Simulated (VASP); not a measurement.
# C (P6_3/mmc) in VASP: further runs, part 2 of 2

VASP 6.6.1.

**3. Single point, revPBE, non-collinear spin, zero start, spin-orbit coupling**

This run uses another cell than the first one, of 13.52 Å³/atom.

Input file INCAR:

```
SYSTEM = C
  PREC = Accurate
  ENCUT = 600
  EDIFF = 1E-6
  ISMEAR = -1
  SIGMA = 0.05
  LREAL = .False.
  LASPH = .True.
  NELM = 200
  ALGO = Normal
  ISIF = 2
  LWAVE = .False.
  LCHARG = .False.
  LNONCOLLINEAR = .True.
  MAGMOM = 0 0 0 0 0 0 0 0 0 0 0 0
  LORBIT = 11
  LSORBIT = .True.
  GGA_COMPAT = .False.
  LORBMOM = .True.
  GGA = RE
  NBANDS = 30
```

Input file KPOINTS:

```
Automatic mesh
0
Gamma
  11 11 3
  0 0 0
```

Input file POSCAR:

```
C
1.0
    2.4746093713      0.0000000000      0.0000000000
   -1.2373046857      2.1430745800      0.0000000000
    0.0000000000      0.0000000000     10.1967199919
C
4
Direct
    0.0000000000      0.0000000000      0.2500000000
    1.0000000000      1.0000000000      0.7500000000
    0.3333333333      0.6666666667      0.2500000000
    0.6666666667      0.3333333333      0.7500000000
```

Potentials or basis: VASP PAW PBE potentials, release 64 (C).

Run with:

```bash
cat potpaw_PBE.64/C/POTCAR > POTCAR
mpirun -np 1 vasp_ncl > vasp.out
```

OUTCAR:

```text
SYSTEM = C
   PREC = Accurate
   ENCUT = 600
   EDIFF = 1E-6
   ISMEAR = -1
   LREAL = .False.
   LASPH = .True.
   NELM = 200
   ISIF = 2
   LNONCOLLINEAR = .True.
   LORBIT = 11
   LSORBIT = .True.
   GGA = RE

 ion  position               nearest neighbor table
   1  0.000  0.000  0.250-   3 1.43   3 1.43   3 1.43
   2  0.000  0.000  0.750-   4 1.43   4 1.43   4 1.43
   3  0.333  0.667  0.250-   1 1.43   1 1.43   1 1.43
   4  0.667  0.333  0.750-   2 1.43   2 1.43   2 1.43

  LATTYP: Found a hexagonal cell.
 ALAT       =     2.4746093713
 C/A-ratio  =     4.1205372089

  Lattice vectors:

 A1 = (   2.4746093713,   0.0000000000,   0.0000000000)
 A2 = (  -1.2373046857,   2.1430745800,   0.0000000000)
 A3 = (   0.0000000000,   0.0000000000,  10.1967199919)

Analysis of symmetry for initial positions (statically):
=====================================================================
 Subroutine PRICEL returns:
 Original cell was already a primitive cell.

 Routine SETGRP: Setting up the symmetry group for a
 hexagonal supercell.

 Subroutine GETGRP returns: Found 24 space group operations
 (whereof 12 operations were pure point group operations)
 out of a pool of 24 trial point group operations.

The static configuration has the point symmetry D_3d.
 The point group associated with its full space group is D_6h.

Analysis of symmetry for dynamics (positions and initial velocities):
=====================================================================
 Subroutine PRICEL returns:
 Original cell was already a primitive cell.

 Routine SETGRP: Setting up the symmetry group for a
 hexagonal supercell.

 Subroutine GETGRP returns: Found 24 space group operations
 (whereof 12 operations were pure point group operations)
 out of a pool of 24 trial point group operations.

The dynamic configuration has the point symmetry D_3d.
 The point group associated with its full space group is D_6h.

Analysis of structural, dynamic, and magnetic symmetry:
=====================================================================
 Subroutine PRICEL returns:
 Original cell was already a primitive cell.

[... 967 lines left out ...]
  1        -0.000  -0.000
  2        -0.000  -0.000
  3        -0.000  -0.000
  4         0.000   0.000
 --------------------------------
           -0.000  -0.000

 orbital moment (z)

 # of ion     p       tot
 --------------------------------
  1         0.000   0.000
  2         0.000   0.000
  3         0.000   0.000
  4         0.000   0.000
 --------------------------------
            0.000   0.000

 Spin-Orbit-Coupling matrix elements

 Ion:    1  E_soc:     -0.0000145
 l=   1
     0.0000000    -0.0000025    -0.0000021
    -0.0000025     0.0000000    -0.0000025
    -0.0000021    -0.0000025     0.0000000
 l=   2
     0.0000000     0.0000000     0.0000000     0.0000000     0.0000000
     0.0000000     0.0000000     0.0000000     0.0000000     0.0000000
     0.0000000     0.0000000     0.0000000     0.0000000     0.0000000
     0.0000000     0.0000000     0.0000000     0.0000000     0.0000000
     0.0000000     0.0000000     0.0000000     0.0000000     0.0000000
 l=   3
     0.0000000     0.0000000     0.0000000     0.0000000     0.0000000     0.0000000     0.0000000
     0.0000000     0.0000000     0.0000000     0.0000000     0.0000000     0.0000000     0.0000000
     0.0000000     0.0000000     0.0000000     0.0000000     0.0000000     0.0000000     0.0000000
     0.0000000     0.0000000     0.0000000     0.0000000     0.0000000     0.0000000     0.0000000
[... 49 lines left out ...]
 l=   2
     0.0000000     0.0000000     0.0000000     0.0000000     0.0000000
     0.0000000     0.0000000     0.0000000     0.0000000     0.0000000
     0.0000000     0.0000000     0.0000000     0.0000000     0.0000000
     0.0000000     0.0000000     0.0000000     0.0000000     0.0000000
     0.0000000     0.0000000     0.0000000     0.0000000     0.0000000
 l=   3
     0.0000000     0.0000000     0.0000000     0.0000000     0.0000000     0.0000000     0.0000000
     0.0000000     0.0000000     0.0000000     0.0000000     0.0000000     0.0000000     0.0000000
     0.0000000     0.0000000     0.0000000     0.0000000     0.0000000     0.0000000     0.0000000
     0.0000000     0.0000000     0.0000000     0.0000000     0.0000000     0.0000000     0.0000000
     0.0000000     0.0000000     0.0000000     0.0000000     0.0000000     0.0000000     0.0000000
     0.0000000     0.0000000     0.0000000     0.0000000     0.0000000     0.0000000     0.0000000
     0.0000000     0.0000000     0.0000000     0.0000000     0.0000000     0.0000000     0.0000000

 total charge

# of ion       s       p       d       tot
------------------------------------------
    1        0.865   1.776   0.000   2.640
    2        0.865   1.776   0.000   2.640
    3        0.865   1.776   0.000   2.640
    4        0.865   1.776   0.000   2.640
--------------------------------------------------
tot          3.458   7.103   0.000  10.561

 magnetization (x)

# of ion       s       p       d       tot
------------------------------------------
    1        0.000   0.000   0.000   0.000
    2       -0.000   0.000   0.000   0.000
    3        0.000   0.000   0.000   0.000
    4        0.000  -0.000   0.000  -0.000
--------------------------------------------------
tot          0.000   0.000   0.000   0.000

 magnetization (y)

# of ion       s       p       d       tot
------------------------------------------
    1       -0.000   0.000   0.000   0.000
    2        0.000  -0.000   0.000  -0.000
    3       -0.000   0.000   0.000   0.000
    4        0.000  -0.000   0.000  -0.000
--------------------------------------------------
tot          0.000  -0.000   0.000  -0.000

 magnetization (z)

# of ion       s       p       d       tot
------------------------------------------
    1        0.000   0.000   0.000   0.000
    2        0.000   0.000   0.000   0.000
    3        0.000   0.000   0.000   0.000
    4        0.000   0.000   0.000   0.000
--------------------------------------------------
tot          0.000   0.000   0.000   0.000
```

OSZICAR:

```text
N       E                     dE             d eps       ncg     rms          rms(c)
DAV:   1     0.770520995030E+02    0.77052E+02   -0.78440E+03  1920   0.104E+03
DAV:   2    -0.308374537853E+02   -0.10789E+03   -0.98301E+02  2568   0.230E+02
DAV:   3    -0.377341466039E+02   -0.68967E+01   -0.68139E+01  2466   0.547E+01
DAV:   4    -0.378491000838E+02   -0.11495E+00   -0.11477E+00  2578   0.821E+00
DAV:   5    -0.378521204818E+02   -0.30204E-02   -0.30198E-02  2582   0.125E+00    0.892E+00
DAV:   6    -0.361612062090E+02    0.16909E+01   -0.12717E+00  2224   0.685E+00    0.529E+00
DAV:   7    -0.355109052884E+02    0.65030E+00   -0.18090E+00  2184   0.821E+00    0.133E+00
DAV:   8    -0.355295084413E+02   -0.18603E-01   -0.60197E-02  2174   0.152E+00    0.170E-01
DAV:   9    -0.355295774646E+02   -0.69023E-04   -0.15913E-03  2452   0.268E-01    0.111E-01
DAV:  10    -0.355295532485E+02    0.24216E-04   -0.22942E-03  2076   0.365E-01    0.545E-02
DAV:  11    -0.355295492257E+02    0.40228E-05   -0.84476E-05  2422   0.546E-02    0.172E-02
DAV:  12    -0.355295455026E+02    0.37231E-05   -0.29409E-06  2218   0.163E-02    0.794E-03
DAV:  13    -0.355295426773E+02    0.28253E-05   -0.36556E-06  1938   0.169E-02    0.172E-03
DAV:  14    -0.355295427460E+02   -0.68716E-07   -0.10440E-07  1902   0.240E-03
   1 F= -.35529543E+02 E0= -.35529543E+02  d E =-.100837E-06  mag=    -0.0000    -0.0000    -0.0000
```

stdout:

```text
POSCAR found type information on POSCAR C
 POSCAR found :  1 types and       4 ions
 scaLAPACK will be used
 -----------------------------------------------------------------------------
|                                                                             |
|                                                                             |
|     You enforced a specific xc type in the INCAR file but a different       |
|     I HOPE YOU KNOW WHAT YOU ARE DOING!                                     |
|                                                                             |
 -----------------------------------------------------------------------------

 LDA part: xc-table for (Slater+PW92), standard interpolation
 POSCAR, INCAR and KPOINTS ok, starting setup
 FFT: planning ... GRIDC
 FFT: planning ... GRID_SOFT
 FFT: planning ... GRID
 WAVECAR not read
 entering main loop
```

Wall time 3.2 min (1 thread of Intel Xeon (Emerald Rapids), shared host); peak memory 0.34 GiB.

Results:

```yaml
Free_energy: -35.5295 eV
Pressure: 0.0 GPa
Net_moment: 0.00 μB per cell
Valence_electrons_inside_the_program's_atomic_spheres: C 2.64
```

Moments on the atoms (μB; x, y, z):
```
C   0.00 0.00 0.00
C   0.00 0.00 0.00
C   0.00 0.00 0.00
C   0.00 0.00 0.00
```

Caveat: this functional lacks dispersion, which binds layers or chains, so the pressure and a relaxed spacing across them are unreliable; the PAW data sets were made with another functional, which shifts forces and pressure a little.
